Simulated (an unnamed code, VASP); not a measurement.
Cu: VASP beside the unnamed code

```
CELL_PARAMETERS angstrom
2.48755 0.00000 0.00000
0.00000 3.51792 0.00000
0.00000 0.00000 20.97510
ATOMIC_POSITIONS crystal
Cu 0.00000 0.00000 0.38577
Cu 0.50000 0.50000 0.43916
Cu 0.00000 0.00000 0.50000
Cu 0.50000 0.50000 0.56084
Cu 0.00000 0.00000 0.61423
```

Alike in both runs: functional LDA; k mesh 15 × 10 × 1; occupations fermi-dirac, width 0.08 eV; no spin polarisation.

The unnamed code relaxed the structure, and its values are those at the end. VASP's run is a single point on that final structure, the one shown.

```csv
,VASP,unnamed code
version,VASP 6.6.1,unnamed code
potentials or method,"VASP PAW LDA potentials, release 64 (Cu), cutoff 520 eV","all-electron LAPW, scalar-relativistic"
```

The unnamed code gave:

```
rms of the force components (eV/Å) : 0.001
```

**Question.** Which values does VASP return?

**Answer.** rms of the force components (eV/Å): 0.018.

LDA's correlation is that of Perdew and Zunger in VASP and of Perdew and Wang (1992) in the unnamed code. The unnamed code ran all-electron here, and VASP with PAW potentials.

Time and hardware:

- unnamed code: 139 s of wall time on 2 threads of an Intel Xeon 6975P-C (Granite Rapids), started by `dft run input.yaml --threads 2 --pin off --max-ram 4096MiB --backend cpu --events-out ev --progress --plain --runs-dir out`.

Each time is that of a single run on a shared host, so it is rough. The unnamed code's time covers its whole relaxation, of 2 steps. The unnamed code was a development build.
